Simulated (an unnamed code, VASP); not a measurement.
## BN: VASP beside the unnamed code

The input POSCAR:

```
BN
1.0
    2.6609717014      0.0000000000      0.0000000000
   -1.3304858507      2.2031253271      0.0000000000
    0.0000000000      0.0000000000      4.2078153363
B N
2 2
Direct
    0.3343169296      0.6686338592      0.0002922596
    0.6656830704      0.3313661408      0.5002922596
    0.3316333579      0.6632667157      0.3747077404
    0.6683666421      0.3367332843      0.8747077404
```

The input INCAR.step1:

```
SYSTEM = BN
PREC = Accurate
ENCUT = 1460
ISMEAR = 0
SIGMA = 0.01
LREAL = .False.
LASPH = .True.
NELM = 120
NBANDS = 16
GGA = PE
ALGO = Normal
EDIFF = 1E-5
LWAVE = .True.
LCHARG = .False.
GGA_COMPAT = .False.
```

The input INCAR.step2:

```
SYSTEM = BN
PREC = Accurate
ENCUT = 1460
EDIFF = 1E-6
ISMEAR = 0
SIGMA = 0.01
LREAL = .False.
LASPH = .True.
NELM = 120
ALGO = Normal
ISIF = 2
LWAVE = .False.
LCHARG = .True.
METAGGA = R2SCAN
LMIXTAU = .True.
LELF = .True.
LVHAR = .True.
NBANDS = 16
ISTART = 1
GGA_COMPAT = .False.
```

The input KPOINTS:

```
Automatic mesh
0
Gamma
  12 12 6
  0 0 0
```

Input for the unnamed code:

```yaml
crystal:
  lattice:
    - [2.6609717014, 0.0, 0.0]
    - [-1.3304858507, 2.2031253271, 0.0]
    - [0.0, 0.0, 4.2078153363]
  atoms:
    - { symbol: B, position: [0.3343169296, 0.6686338592, 0.0002922596] }
    - { symbol: B, position: [0.6656830704, 0.3313661408, 0.5002922596] }
    - { symbol: "N", position: [0.3316333579, 0.6632667157, 0.3747077404] }
    - { symbol: "N", position: [0.6683666421, 0.3367332843, 0.8747077404] }
kpoints:
  mp_grid: { grid: [12, 12, 6] }
  band_path:
    path:
      - [0.0, 0.0, 0.0]
      - [0.5, 0.0, 0.0]
      - [0.3333333333, 0.3333333333, 0.0]
      - [0.0, 0.0, 0.5]
      - [0.5, 0.0, 0.5]
      - [0.3333333333, 0.3333333333, 0.5]
      - [0.1, 0.0, 0.0]
    npoints: 1
hamiltonian:
  xc: r2scan
scf:
  occupations: { method: fixed }
  n_extra_bands: 5
output:
  forces: true
  stress: true
  eigenvalues: true
```

Change from the starting cell: uniaxial_x strain +4.6%.

Alike in both runs: task single point; functional r2SCAN; k mesh 12 × 12 × 6; no spin polarisation.

|  | VASP | unnamed code |
| --- | --- | --- |
| version | VASP 6.6.1 | unnamed code |
| potentials or method | VASP PAW PBE potentials, release 64 (B_h, N_h) | plane waves, PAW |
| plane-wave cutoff (eV) | 1460 | 500 |
| occupations | gaussian, width 0.01 eV | fixed |
| valence electrons in the cell | 16 | 16 |

```csv
,VASP,unnamed code,unnamed code less VASP
gap on the k mesh at the Fermi level (eV),5.74,5.76,+0.016
pressure (GPa),-15.9,-15.5,+0.38
"traceless stress, the component that is largest in VASP (GPa)",-22.92,-22.87,+0.044
```

VASP's potentials were made for PBE, not for r2SCAN.
